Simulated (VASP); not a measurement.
# As (Im-3m) in VASP: single point with PBEsol

Aim: the single point of As with PBEsol.

Program: VASP 6.6.1. These are calculated values, not measurements. Logs are shortened: lines on timing, memory, paths and dates and some standing lists are left out, and cuts for length are marked.

### 1 The cell of the first run

It takes space group Im-3m (No. 229, cubic). Conventional cell: a = 3.301 Å, b = 3.301 Å, c = 3.301 Å, α = 90.00°, β = 90.00°, γ = 90.00°. As (site symmetry m-3m) has 14 As at 2.86 to 3.30 Å within 3.8 Å.

This isn't the form of As at room conditions, which is rhombohedral.

### 2 Single point, PBEsol

Input file INCAR:

```
SYSTEM = As
ALGO = Normal
EDIFF = 1E-6
ENCUT = 500
GGA = PS
GGA_COMPAT = .False.
ISIF = 2
ISMEAR = -1
LASPH = .True.
LCHARG = .False.
LREAL = .False.
LWAVE = .False.
NBANDS = 8
NELM = 120
PREC = Accurate
SIGMA = 0.1
```

Input file KPOINTS:

```
k-points
0
Gamma
  16 16 16
  0 0 0
```

Input file POSCAR:

```
As
1.0
   -1.6504229182      1.6504229182      1.6504229182
    1.6504229182     -1.6504229182      1.6504229182
    1.6504229182      1.6504229182     -1.6504229182
As
1
Direct
    0.0000000000      0.0000000000      0.0000000000
```

Potentials or basis: VASP PAW PBE potentials, release 64 (As).

Started as:

```
$ cat potpaw_PBE.64/As/POTCAR > POTCAR
$ mpirun -np 1 vasp_std > vasp.out
```

OUTCAR:

```text
SYSTEM = As
   EDIFF = 1E-6
   ENCUT = 500
   GGA = PS
   ISIF = 2
   ISMEAR = -1
   LASPH = .True.
   LREAL = .False.
   NELM = 120
   PREC = Accurate

 ion  position               nearest neighbor table
   1  0.000  0.000  0.000-

  LATTYP: Found a body centered cubic cell.
 ALAT       =     3.3008458364

  Lattice vectors:

 A1 = (  -1.6504229182,   1.6504229182,   1.6504229182)
 A2 = (   1.6504229182,  -1.6504229182,   1.6504229182)
 A3 = (   1.6504229182,   1.6504229182,  -1.6504229182)

Analysis of symmetry for initial positions (statically):
=====================================================================
 Subroutine PRICEL returns:
 Original cell was already a primitive cell.

 Routine SETGRP: Setting up the symmetry group for a
 body centered cubic supercell.

 Subroutine GETGRP returns: Found 48 space group operations
 (whereof 48 operations were pure point group operations)
 out of a pool of 48 trial point group operations.

The static configuration has the point symmetry O_h .

Analysis of symmetry for dynamics (positions and initial velocities):
=====================================================================
 Subroutine PRICEL returns:
 Original cell was already a primitive cell.

 Routine SETGRP: Setting up the symmetry group for a
 body centered cubic supercell.

 Subroutine GETGRP returns: Found 48 space group operations
 (whereof 48 operations were pure point group operations)
 out of a pool of 48 trial point group operations.

The dynamic configuration has the point symmetry O_h .

 Subroutine INISYM returns: Found 48 space group operations
 (whereof 48 operations are pure point group operations),
 and found     1 'primitive' translations

----------------------------------------------------------------------------------------

                                     Primitive cell

  volume of cell :      17.9823

  direct lattice vectors                    reciprocal lattice vectors
    -1.650422918  1.650422918  1.650422918     0.000000000  0.302952652  0.302952652
     1.650422918 -1.650422918  1.650422918     0.302952652  0.000000000  0.302952652
     1.650422918  1.650422918 -1.650422918     0.302952652  0.302952652  0.000000000

  length of vectors
     2.858616348  2.858616348  2.858616348     0.428439749  0.428439749  0.428439749

  position of ions in fractional coordinates (direct lattice)
     0.000000000  0.000000000  0.000000000

  ion indices of the primitive-cell ions
   primitive index   ion index
                 1           1

[... 69 lines left out ...]
   ENCUT  =  500.0 eV  36.75 Ry    6.06 a.u.   5.21  5.21  5.21*2*pi/ulx,y,z
   NELM   =    120;   NELMIN=  2; NELMDL= -5     # of ELM steps
   EDIFF  = 0.1E-05   stopping-criterion for ELM
   LREAL  =      F    real-space projection
   EDIFFG = 0.1E-04   stopping-criterion for IOM
   NSW    =      0    number of steps for IOM
   IBRION =     -1    ionic relax: 0-MD 1-quasi-New 2-CG
   NFREE  =      0    steps in history (QN), initial steepest desc. (CG)
   ISIF   =      2    stress and relaxation
   ISYM   =      2    0-nonsym 1-usesym 2-fastsym
   POTIM  = 0.5000    time-step for ionic-motion
   TEBEG  =    0.0;   TEEND  =   0.0 temperature during run
   PSTRESS=    0.0 pullay stress
   NELECT =       5.0000    total number of electrons
   NUPDOWN=      -1.0000    fix difference up-down
   EMIN   =  10.00;   EMAX   =-10.00  energy-range for DOS
   EFERMI =   0.00;   METHOD = LEGACY
   ISMEAR =    -1;   SIGMA  =   0.10  broadening in eV -4-tet -1-fermi 0-gaus
   EFERMI_NEDOS =   21; number of points for ismear=-14 and -15
   IALGO  =     38    algorithm
   IMIX   =      4    mixing-type and parameters
     AMIX     =   0.40;   BMIX     =  1.00
     AMIX_MAG =   1.60;   BMIX_MAG =  1.00
  volume/ion in A,a.u.               =      17.98       121.35
  Fermi-wavevector in a.u.,A,eV,Ry     =   1.068521  2.019211 15.534267  1.141736
  Thomas-Fermi vector in A             =   2.204171
   LORBIT       =      0    0 simple, 1 ext, 2 COOP (PROOUT), +10 PAW based schemes
   GGA     = PS    functional components
   LHFCALC =     F    Hartree Fock is set to
   AEXX    =    0.0000 exact exchange contribution
   IVDW    =     0    specifies the selected vdW correction
   LEPSILON=     F    determine dielectric tensor
   LRPA    =     F    only Hartree local field effects (RPA)
 non-spin polarized calculation
  energy-cutoff  :      500.00
  volume of cell :       17.98
 maximum number of plane-waves:       471
 NGX is ok and might be reduce to    24

 number of electron       5.0000001 magnetization

 Free energy of the ion-electron system (eV)
  ---------------------------------------------------
  ext. energy  EPLUGINS =         0.00000000
  ---------------------------------------------------
  free energy    TOTEN  =        -4.74350021 eV

  energy without entropy =       -4.72551389  energy(sigma->0) =       -4.73450705

 E-fermi :   6.9308     XC(G=0): -11.1178

 val. band max:        6.9025130112   @ k =   0.3125   0.1250   0.0625
 cond. band min:       6.9875179190   @ k =   0.1250   0.1250   0.0625
 fundamental gap:      0.0850049079
 Fermi energy:         6.9307761288

 k-point     1 :       0.0000    0.0000    0.0000
  band No.  band energies     occupation
      1      -8.5932      2.00000
      2      13.3936      0.00000
      3      13.3936      0.00000
      4      13.3936      0.00000
      5      20.3335      0.00000
      6      20.3335      0.00000
      7      20.3335      0.00000
      8      22.6406      0.00000
[... 243 lines left out ...]
 k-point    24 :       0.2500    0.1875    0.0000
  band No.  band energies     occupation
      1      -4.9460      2.00000
      2       3.6744      2.00000
      3       6.5190      1.96796
      4      10.6557      0.00000
      5      17.0676      0.00000
      6      19.0339      0.00000
      7      22.6774      0.00000
      8      25.1289      0.00000

 [... further k-points ...]
[... 5 lines left out ...]
  --------------------------------------------------------------------------------------
  -------------------------------------------------------------------------------------
  Total        0.1482909      0.1482909      0.1482909      0.0000000      0.0000000     -0.0000000
  in kB       13.2123307     13.2123307     13.2123307      0.0000000      0.0000000     -0.0000000
  external PRESSURE =      13.2123307 kB  Pullay stress =       0.0000000 kB

 VOLUME and BASIS-vectors are now :
 -----------------------------------------------------------------------------
  energy-cutoff  :      500.00
  volume of cell :       17.98
      direct lattice vectors                 reciprocal lattice vectors
    -1.650422918  1.650422918  1.650422918     0.000000000  0.302952652  0.302952652
     1.650422918 -1.650422918  1.650422918     0.302952652  0.000000000  0.302952652
     1.650422918  1.650422918 -1.650422918     0.302952652  0.302952652  0.000000000

 POSITION                                       TOTAL-FORCE (eV/Angst)
 -----------------------------------------------------------------------------------
      0.00000      0.00000      0.00000        -0.000000     -0.000000      0.000000
 -----------------------------------------------------------------------------------
    total drift:                                0.000000     -0.000000     -0.000000

  FREE ENERGIE OF THE ION-ELECTRON SYSTEM (eV)
  ---------------------------------------------------
  free  energy   TOTEN  =        -4.7435002107 eV

  energy  without entropy=       -4.7255138879  energy(sigma->0) =       -4.73450705
```

It took 13 s on 1 thread of Intel Xeon 8481C, shared host; peak memory 0.15 GiB.

Results:

| Item | Value |
| --- | --- |
| Free energy | -4.7435 eV |
| Pressure | 1.3 GPa |
| Band gap on the k mesh | zero (an odd number of electrons rules out a gap without spin polarisation) |

Caveat: the PAW data sets were made with another functional, which shifts forces and pressure a little; an odd number of electrons without spin polarisation forces a metal; a magnetic or distorted state may lie lower.

The gap in the log of VASP goes by the Fermi energy; the results here count the filled bands.